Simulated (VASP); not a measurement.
A run of VASP 6.6.1:

Contents of INCAR:

```
SYSTEM = AlAs
  PREC = Accurate
  ENCUT = 500
  EDIFF = 1E-6
  ISMEAR = 0
  SIGMA = 0.05
  LREAL = .False.
  LASPH = .True.
  NELM = 120
  ALGO = Normal
  ISIF = 2
  LWAVE = .False.
  LCHARG = .False.
  GGA = PE
  NBANDS = 11
  GGA_COMPAT = .False.
```

Contents of KPOINTS:

```
regular mesh
0
Gamma
  8 8 8
  0 0 0
```

POSCAR

```
AlAs
1.0
    0.0000000000      2.8636840521      2.8636840521
    2.8636840521      0.0000000000      2.8636840521
    2.8636840521      2.8636840521      0.0000000000
Al As
1 1
Direct
    0.0000000000      0.0000000000      0.0000000000
    0.7500000000      0.7500000000      0.7500000000
```

Potentials or basis: VASP PAW PBE potentials, release 64 (Al, As).

Run with:

```console
$ cat potpaw_PBE.64/Al/POTCAR potpaw_PBE.64/As/POTCAR > POTCAR
$ mpirun -np 1 vasp_std > vasp.out
```

Hardware: 1 thread of Intel(R) Xeon(R) 6975P-C (Granite Rapids) (shared host).

Task: How long does it take, and how much memory?

Result: Wall time 9.7 s on 1 thread of Intel(R) Xeon(R) 6975P-C (Granite Rapids), on a shared host, peak memory 0.17 GiB. Counts: scf iterations 12, k points 29.
